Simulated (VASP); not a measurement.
Input of a VASP 6.6.1 run:

File INCAR:

```
SYSTEM = Ca2P
PREC     = Accurate       ! precision mode
ENCUT    = 520            ! plane-wave cutoff, eV
EDIFF    = 1E-7           ! SCF threshold, eV
ISMEAR   = 0              ! smearing method
SIGMA    = 0.01           ! smearing width, eV
LREAL    = .FALSE.        ! projectors in reciprocal space
LASPH    = .TRUE.         ! aspherical terms in the spheres
NELM     = 60             ! most SCF steps
ALGO     = Normal         ! electronic algorithm
ISIF     = 2              ! what is computed and relaxed
LWAVE    = .FALSE.        ! write WAVECAR
LCHARG   = .FALSE.        ! write CHGCAR
GGA      = PE             ! functional
NBANDS   = 34             ! bands
```

File KPOINTS:

```
Automatic mesh
0
G
  10 6 6
  0 0 0
```

Contents of POSCAR:

```
Ca2P
1.0
    3.9906696136      0.0000000000      0.0000000000
    0.0000000000      6.4775180758      3.4757921502
    0.0000000000     -6.4775180758      3.4757921502
Ca P
4 2
Direct
    0.0000000000      0.4657124917      0.9659033244
    0.0000000000      0.5520284709      0.5520284709
    0.0000000000      0.9659033244      0.4657124917
    0.5000000000      0.1156371701      0.1156371701
    0.5000000000      0.2969915664      0.6045844894
    0.5000000000      0.6045844894      0.2969915664
```

Potentials or basis: VASP PAW PBE potentials, release 64 (Ca_sv, P).

Launch:

```sh
$ cat potpaw_PBE.64/Ca_sv/POTCAR potpaw_PBE.64/P/POTCAR > POTCAR
$ mpirun -np 1 vasp_std > vasp.out
```

Problem. What does it give for the band gap on the k mesh?

Solution. 0.09 eV (least direct gap 0.38 eV).

Problem. Estimate the pressure.

Solution. 0.1 GPa.

Problem. Predict the largest force.

Solution. 0.014 eV/Å.

Forces on the atoms (eV/Å):
```
Ca   0.000  0.004 -0.005
Ca   0.000  0.000  0.014
Ca   0.000 -0.004 -0.005
Ca   0.000  0.000 -0.010
P    0.000 -0.001  0.003
P    0.000  0.001  0.003
```

A k mesh can miss the band edges.

The PBE single point behind this (6 atoms in its input) took 8.8 min of wall time on one MPI rank of Intel Xeon Platinum 8259CL (Skylake/Cascade Lake). The host was shared with other jobs.
